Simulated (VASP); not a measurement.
Ba9Ti8O24 (a cell with a defect): single point with PBE

System: Ba9Ti8O24 (a cell with a defect).

```xyz
41
Lattice="7.9682 0.0000 0.0000 0.0000 5.6741 5.6916 0.0000 -5.6741 5.6916" Properties=species:S:1:pos:R:3 pbc="T T T"
Ba   -0.0031   -0.0562    0.0113
Ba    0.0211   -2.0956    1.8802
Ba    0.0016    2.7980    2.8804
Ba    0.0041   -0.0339    5.7347
Ba    3.9870   -0.0442    0.0307
Ba    3.9860   -2.8804    2.8723
Ba    3.9875    2.8039    2.8921
Ba    3.9860   -0.0287    5.7366
Ba   -0.0159    2.0286    9.5714
Ti    2.0613   -0.0337    2.9322
Ti    2.0819   -2.8708    5.8907
Ti    2.0878    2.7683    5.5785
Ti    2.0512   -0.0630    8.5386
Ti    5.9240   -0.0341    2.9301
Ti    5.8778   -2.8640    5.8910
Ti    5.8939    2.7677    5.5861
Ti    5.9121   -0.0676    8.5390
O     0.0002    0.1432    2.7958
O     1.8936   -1.4892    4.2121
O     2.0462    1.3315    4.3215
O     0.0046   -2.8584    6.0285
O     2.0957   -4.2081    7.2029
O     2.0482   -1.4004    7.1168
O     0.0020    2.7963    5.4189
O     1.9168    1.4425    7.1969
O     2.1503    4.3581    7.0097
O     0.0016   -0.1988    8.6216
O     2.0885   -1.5202    9.9231
O     2.1366    1.2614   10.1246
O     3.9886   -0.0548    2.9518
O     6.0772   -1.4940    4.2214
O     5.9297    1.3282    4.3253
O     3.9836   -2.7688    5.7260
O     5.8773   -4.2100    7.2035
O     5.9211   -1.4025    7.1189
O     3.9884    2.7180    5.7006
O     6.0580    1.4397    7.2015
O     5.8381    4.3502    7.0151
O     3.9842   -0.0131    8.4920
O     5.8849   -1.5216    9.9247
O     5.8195    1.2546   10.1271
```

```json
{
 "Program": "VASP 6.6.1",
 "Task": "single point",
 "Functional": "PBE",
 "Potentials or basis": "VASP PAW PBE potentials, release 64 (Ba_sv, Ti_sv, O)",
 "Cutoff": "520 eV",
 "k mesh": "2 × 2 × 2",
 "Occupations": "gaussian, width 0.02 eV",
 "Spin": "no spin polarisation",
 "Dipole correction": "no",
 "Further INCAR settings": "LREAL = Auto; ALGO = Normal; EDIFF = 1e-07; NBANDS = 191"
}
```

```
Pressure               : 18.1 GPa
Largest force          : 0.319 eV/Å
Band gap on the k mesh : zero (bands 165 and 166 overlap by 1.20 eV)
```

Forces in eV/Å, atoms in the order of the input:
```
Ba   0.003  0.011 -0.008
Ba  -0.013 -0.092  0.077
Ba  -0.002  0.006 -0.007
Ba  -0.015 -0.007 -0.013
Ba  -0.004  0.016 -0.006
Ba   0.006  0.013  0.027
Ba  -0.003 -0.009 -0.037
Ba   0.004 -0.032 -0.028
Ba   0.011  0.102 -0.037
Ti  -0.018  0.024 -0.035
Ti  -0.008  0.030 -0.056
Ti  -0.013  0.007  0.014
Ti  -0.020  0.009  0.002
Ti   0.015  0.009 -0.013
Ti   0.025 -0.005 -0.049
Ti   0.010 -0.001  0.028
Ti   0.025  0.009  0.012
O    0.009  0.176  0.116
O    0.016 -0.020  0.022
O   -0.013 -0.006 -0.026
O   -0.003  0.137  0.287
O   -0.036 -0.075  0.018
O   -0.014  0.007  0.031
O    0.002 -0.138 -0.278
O   -0.001  0.000 -0.001
O    0.264  0.065 -0.040
O    0.003 -0.184 -0.113
O   -0.040  0.039  0.022
O    0.262 -0.072  0.040
O   -0.002  0.009 -0.020
O   -0.016 -0.011  0.016
O    0.017  0.008 -0.028
O   -0.004 -0.016 -0.005
O    0.034 -0.061  0.005
O    0.013  0.009  0.030
O    0.003  0.020  0.004
O   -0.001  0.008 -0.009
O   -0.249  0.055 -0.036
O   -0.006 -0.014  0.032
O    0.038  0.042  0.018
O   -0.278 -0.070  0.042
```

Stress tensor (GPa, compression positive):
```
16.00  0.13 -0.13
 0.13 17.69 -4.71
-0.13 -4.71 20.65
```

Levels at points of the mesh, in eV from the Fermi level:
```
           k point  band 162  band 163  band 164  band 165  band 166  band 167
(0.00, 0.00, 0.00)     -2.40     -2.26     -2.25     -0.45     -0.34     -0.06
(0.50, 0.00, 0.00)     -2.42     -2.37     -2.19     -0.12      0.04      0.47
(0.00, 0.50, 0.00)     -2.40     -2.35     -2.29     -0.10      0.07      0.43
(0.00, 0.00, 0.50)     -2.60     -2.29     -2.23     -0.42     -0.35      0.63
(0.50, 0.50, 0.00)     -2.62     -2.38     -2.26      0.45      0.56      0.59
(0.50, 0.00, 0.50)     -2.49     -2.39     -2.37      0.47      0.50      0.52
(0.00, 0.50, 0.50)     -2.52     -2.43     -2.28      0.40      0.46      0.51
(0.50, 0.50, 0.50)     -2.58     -2.55     -2.49      0.85      0.88      0.92
```

Run time: 9.1 min on 4 MPI ranks on Oxide Virtual Turin-like Processor, on a shared host, peak memory 0.48 GiB a rank.

Caveat: the k points lie up to 0.39 Å⁻¹ apart, too coarse for converged energies and pressures of a metal; spin-orbit coupling is left out, which moves the levels of the heavy elements; semilocal functionals often make such compounds metallic where correlation or magnetic order opens a gap, which also shifts bond lengths.
